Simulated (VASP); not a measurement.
# Si (Fmmm) in VASP: single point with LDA

Aim: the single point of Si with LDA.

Program: VASP 6.6.1. These are calculated values, not measurements. Logs are shortened: lines on timing, memory, paths and dates and some standing lists are left out, and cuts for length are marked.

## 1. The cell of the first run

It takes space group Fmmm (No. 69, orthorhombic). Conventional cell: a = 4.845 Å, b = 5.320 Å, c = 9.286 Å, α = 90.00°, β = 90.00°, γ = 90.00°. Within 3.4 Å of Si (site symmetry mm2) lie 12 Si at 2.48 to 3.39 Å. Within 3.2 Å of Si (site symmetry m2m) lie 8 Si at 2.42 to 2.90 Å.

## 2. Single point, LDA

Contents of INCAR:

```
  PREC = Accurate
  ENCUT = 500
  EDIFF = 1E-6
  ISMEAR = 0
  SIGMA = 0.02
  LREAL = F
  LASPH = T
  NELM = 120
  ALGO = Normal
  ISIF = 2
  LWAVE = F
  LCHARG = F
  GGA = CA
  NBANDS = 16
  GGA_COMPAT = F
```

Contents of KPOINTS:

```
regular mesh
0
Gamma
  8 8 8
```

Contents of POSCAR:

```
Si
1.0
    0.0000000000      2.6598984800      4.6432435421
    2.4222677723      0.0000000000      4.6432435421
    2.4222677723      2.6598984800      0.0000000000
Si
4
Direct
    0.2202307000      0.2202307000      0.7797693000
    0.7797693000      0.7797693000      0.2202307000
    0.2726057200      0.7273942800      0.2726057200
    0.7273942800      0.2726057200      0.7273942800
```

Potentials or basis: VASP PAW LDA potentials, release 64 (Si).

Launch:

```bash
cat potpaw_LDA.64/Si/POTCAR > POTCAR
mpirun -np 1 vasp_std > vasp.out
```

OUTCAR:

```text
PREC = Accurate
   ENCUT = 500
   EDIFF = 1E-6
   ISMEAR = 0
   LREAL = F
   LASPH = T
   NELM = 120
   ISIF = 2
   GGA = CA

 ion  position               nearest neighbor table
   1  0.220  0.220  0.780-   2 2.48   2 2.48   3 2.51   4 2.51   2 2.72   2 2.72   4 2.87   3 2.87

   2  0.780  0.780  0.220-   1 2.48   1 2.48   3 2.51   4 2.51   1 2.72   1 2.72   4 2.87   3 2.87

   3  0.273  0.727  0.273-   4 2.42   4 2.43   4 2.43   2 2.51   1 2.51   1 2.87   2 2.87   4 2.90

   4  0.727  0.273  0.727-   3 2.42   3 2.43   3 2.43   2 2.51   1 2.51   2 2.87   1 2.87   3 2.90

  LATTYP: Found a face centered orthorhombic cell.
 ALAT       =     4.8445355446
 B/A-ratio  =     1.0981025758
 C/A-ratio  =     1.9168993598

  Lattice vectors:

 A1 = (   0.0000000000,   2.6598984800,   4.6432435421)
 A2 = (   2.4222677723,   0.0000000000,   4.6432435421)
 A3 = (   2.4222677723,   2.6598984800,   0.0000000000)

Analysis of symmetry for initial positions (statically):
=====================================================================
 Subroutine PRICEL returns:
 Original cell was already a primitive cell.

 Routine SETGRP: Setting up the symmetry group for a
 face centered orthorhombic supercell.

 Subroutine GETGRP returns: Found  8 space group operations
 (whereof  8 operations were pure point group operations)
 out of a pool of  8 trial point group operations.

The static configuration has the point symmetry D_2h.

Analysis of symmetry for dynamics (positions and initial velocities):
=====================================================================
 Subroutine PRICEL returns:
 Original cell was already a primitive cell.

 Routine SETGRP: Setting up the symmetry group for a
 face centered orthorhombic supercell.

 Subroutine GETGRP returns: Found  8 space group operations
 (whereof  8 operations were pure point group operations)
 out of a pool of  8 trial point group operations.

The dynamic configuration has the point symmetry D_2h.

 Subroutine INISYM returns: Found  8 space group operations
 (whereof  8 operations are pure point group operations),
 and found     1 'primitive' translations

----------------------------------------------------------------------------------------

                                     Primitive cell
[... 88 lines left out ...]
   ICHARG =      2    charge: 1-file 2-atom 10-const
   ISPIN  =      1    spin polarized calculation?
   LNONCOLLINEAR =      F non collinear calculations
   LSORBIT =      F    spin-orbit coupling
   LASPH  =      T    aspherical Exc in radial PAW
   ENCUT  =  500.0 eV  36.75 Ry    6.06 a.u.   9.76  9.55  6.56*2*pi/ulx,y,z
   NELM   =    120;   NELMIN=  2; NELMDL= -5     # of ELM steps
   EDIFF  = 0.1E-05   stopping-criterion for ELM
   LREAL  =      F    real-space projection
   EDIFFG = 0.1E-04   stopping-criterion for IOM
   NSW    =      0    number of steps for IOM
   IBRION =     -1    ionic relax: 0-MD 1-quasi-New 2-CG
   NFREE  =      0    steps in history (QN), initial steepest desc. (CG)
   ISIF   =      2    stress and relaxation
   ISYM   =      2    0-nonsym 1-usesym 2-fastsym
   POTIM  = 0.5000    time-step for ionic-motion
   TEBEG  =    0.0;   TEEND  =   0.0 temperature during run
   PSTRESS=    0.0 pullay stress
   NELECT =      16.0000    total number of electrons
   NUPDOWN=      -1.0000    fix difference up-down
   EMIN   =  10.00;   EMAX   =-10.00  energy-range for DOS
   EFERMI =   0.00;   METHOD = LEGACY
   ISMEAR =     0;   SIGMA  =   0.02  broadening in eV -4-tet -1-fermi 0-gaus
   EFERMI_NEDOS =   21; number of points for ismear=-14 and -15
   IALGO  =     38    algorithm
   IMIX   =      4    mixing-type and parameters
     AMIX     =   0.40;   BMIX     =  1.00
     AMIX_MAG =   1.60;   BMIX_MAG =  1.00
  volume/ion in A,a.u.               =      14.96       100.94
  Fermi-wavevector in a.u.,A,eV,Ry     =   1.054715  1.993123 15.135454  1.112424
  Thomas-Fermi vector in A             =   2.189886
   LORBIT       =      0    0 simple, 1 ext, 2 COOP (PROOUT), +10 PAW based schemes
   GGA     = CA    functional components
   LHFCALC =     F    Hartree Fock is set to
   AEXX    =    0.0000 exact exchange contribution
   IVDW    =     0    specifies the selected vdW correction
   LEPSILON=     F    determine dielectric tensor
   LRPA    =     F    only Hartree local field effects (RPA)
 non-spin polarized calculation
 Gauss-broadening in eV      SIGMA  =   0.02
  energy-cutoff  :      500.00
  volume of cell :       59.83
 maximum number of plane-waves:      1535
   NGX = 19   NGY = 19   NGZ = 13

 number of electron      16.0000000 magnetization

 Free energy of the ion-electron system (eV)
  ---------------------------------------------------
  ext. energy  EPLUGINS =         0.00000000
  ---------------------------------------------------
  free energy    TOTEN  =       -22.95520704 eV

  energy without entropy =      -22.95485945  energy(sigma->0) =      -22.95503324

 E-fermi :   9.2953     XC(G=0): -11.0620

 val. band max:        9.2931735645   @ k =   0.1250   0.0000   0.1250
 cond. band min:       9.2952653943   @ k =   0.3750  -0.0000  -0.0000
 fundamental gap:      0.0020918298
 Fermi energy:         9.2952545507

 k-point     1 :       0.0000    0.0000    0.0000
  band No.  band energies     occupation
      1      -4.5175      2.00000
      2       1.5743      2.00000
      3       2.5326      2.00000
      4       6.6272      2.00000
      5       7.0734      2.00000
      6       7.0848      2.00000
[... 433 lines left out ...]
      3       1.9699      2.00000
      4       2.7168      2.00000
      5       5.3424      2.00000
      6       6.9073      2.00000
[... 8 lines left out ...]
     15      16.4962      0.00000
     16      16.9183      0.00000

 [... further k-points ...]
[... 5 lines left out ...]
  --------------------------------------------------------------------------------------
  -------------------------------------------------------------------------------------
  Total       -0.0969700     -0.0989734     -0.5247748      0.0000000      0.0000000      0.0000000
  in kB       -2.5966259     -2.6502728    -14.0522191      0.0000000      0.0000000      0.0000000
  external PRESSURE =      -6.4330393 kB  Pullay stress =       0.0000000 kB

 VOLUME and BASIS-vectors are now :
 -----------------------------------------------------------------------------
  energy-cutoff  :      500.00
  volume of cell :       59.83
      direct lattice vectors                 reciprocal lattice vectors
     0.000000000  2.659898480  4.643243542    -0.206418137  0.187977099  0.107683346
     2.422267772  0.000000000  4.643243542     0.206418137 -0.187977099  0.107683346
     2.422267772  2.659898480  0.000000000     0.206418137  0.187977099 -0.107683346

 POSITION                                       TOTAL-FORCE (eV/Angst)
 -----------------------------------------------------------------------------------
      2.42227      2.65990      2.04517         0.000000      0.000000      0.080329
      2.42227      2.65990      7.24132         0.000000      0.000000     -0.080329
      2.42227      1.45021      4.64324         0.000000     -0.027282     -0.000000
      2.42227      3.86959      4.64324         0.000000      0.027282     -0.000000
 -----------------------------------------------------------------------------------
    total drift:                               -0.000000      0.000000     -0.000000

  FREE ENERGIE OF THE ION-ELECTRON SYSTEM (eV)
  ---------------------------------------------------
  free  energy   TOTEN  =       -22.9552070378 eV

  energy  without entropy=      -22.9548594463  energy(sigma->0) =      -22.95503324
```

OSZICAR:

```text
N       E                     dE             d eps       ncg     rms          rms(c)
DAV:   1     0.175530428745E+02    0.17553E+02   -0.59959E+03  3040   0.817E+02
DAV:   2    -0.217290202197E+02   -0.39282E+02   -0.35564E+02  4080   0.120E+02
DAV:   3    -0.230363658235E+02   -0.13073E+01   -0.12970E+01  4144   0.192E+01
DAV:   4    -0.230450450100E+02   -0.86792E-02   -0.86771E-02  3728   0.210E+00
DAV:   5    -0.230451192938E+02   -0.74284E-04   -0.74277E-04  4112   0.169E-01    0.622E+00
DAV:   6    -0.229834073147E+02    0.61712E-01   -0.25163E-02  3944   0.102E+00    0.365E+00
DAV:   7    -0.229557442949E+02    0.27663E-01   -0.25150E-02  3880   0.832E-01    0.283E-01
DAV:   8    -0.229553446586E+02    0.39964E-03   -0.18266E-03  3904   0.250E-01    0.200E-01
DAV:   9    -0.229552085668E+02    0.13609E-03   -0.17441E-04  3968   0.759E-02    0.430E-02
DAV:  10    -0.229552081049E+02    0.46194E-06   -0.22173E-05  3880   0.268E-02    0.200E-02
DAV:  11    -0.229552070963E+02    0.10085E-05   -0.19187E-06  3496   0.860E-03    0.532E-03
DAV:  12    -0.229552070378E+02    0.58531E-07   -0.51910E-07  2312   0.418E-03
   1 F= -.22955207E+02 E0= -.22955033E+02  d E =-.347592E-03
```

stdout:

```text
POSCAR found type information on POSCAR Si
 POSCAR found :  1 types and       4 ions
 scaLAPACK will be used
 LDA part: xc-table for (Slater(with rela. corr.)+CA(PZ))
 , standard interpolation
 POSCAR, INCAR and KPOINTS ok, starting setup
 FFT: planning ... GRIDC
 FFT: planning ... GRID_SOFT
 FFT: planning ... GRID
 WAVECAR not read
 entering main loop
```

Run time: 49 s. Hardware: 1 thread of Intel Xeon 8481C, shared host; peak memory 0.19 GiB.

Results:

```
Free energy            : -22.9552 eV
Pressure               : -0.6 GPa
Largest force          : 0.080 eV/Å
Band gap on the k mesh : zero (bands 8 and 9 overlap by 3.71 eV)
```

Forces in eV/Å, atoms in the order of the input:
```
Si   0.000  0.000  0.080
Si   0.000  0.000 -0.080
Si   0.000 -0.027  0.000
Si   0.000  0.027  0.000
```

Levels at points of the mesh, in eV from the Fermi level:
```csv
k point,band 4,band 5,band 6,band 7,band 8,band 9,band 10,band 11,band 12,band 13
"(0.00, 0.00, 0.00)",-2.67,-2.22,-2.21,-1.87,-1.85,-1.36,1.30,1.88,5.03,6.23
"(0.50, 0.00, 0.00)",-7.14,-1.61,-1.38,-1.22,0.27,0.45,0.60,3.08,3.13,4.46
"(0.50, 0.50, 0.00)",-3.62,-2.62,-2.39,0.05,1.02,1.88,2.84,2.87,3.24,3.91
"(0.50, 0.00, 0.50)",-6.79,-5.55,-5.12,-2.94,-2.51,-1.98,-1.69,5.14,6.17,7.48
"(0.00, 0.50, 0.50)",-6.88,-6.85,-6.39,-2.42,-2.02,-1.76,1.37,4.58,5.21,5.77
```
